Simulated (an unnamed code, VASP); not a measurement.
**Sn: VASP beside the unnamed code**

```
Sn
1.0
    -2.99191    2.99191    1.50118
     2.99191   -2.99191    1.50118
     2.99191    2.99191   -1.50118
Sn
2
Direct
  0.75000 0.25000 0.50000
  0.00000 0.00000 0.00000
```

Alike in both runs: task single point; functional PBEsol; k mesh 24 × 24 × 24; occupations gaussian, width 0.15 eV; no spin polarisation.

|  | VASP | unnamed code |
| --- | --- | --- |
| version | VASP 6.6.1 | unnamed code |
| potentials or method | VASP PAW PBE potentials, release 64 (Sn_d) | scalar-relativistic, plane waves, PAW |
| plane-wave cutoff (eV) | 520 | 420 |
| valence electrons in the cell | 28 | 28 |

```tsv
	VASP	unnamed code	unnamed code less VASP
gap on the k mesh at the Fermi level (eV)	none	none	-
pressure (GPa)	0.4	0.5	+0.06
traceless stress, the component that is largest in VASP (GPa)	4.04	4.05	+0.008
```

VASP's potentials were made for PBE, not for PBEsol. A gap of «none» marks a metal or a gap that the smearing closes.

Run times:

- unnamed code: 82 s of wall time on 1 thread of an Intel Xeon at 2.7 GHz, started by `dft run input.yaml --threads 1 --pin off --max-ram 2560MiB --backend cpu --events-out ev --progress --plain --runs-dir out`.

Each run was timed once on a shared host, so it is rough. A time includes anything else that the run computed. The unnamed code was a development build. These times show the scale of the cost.
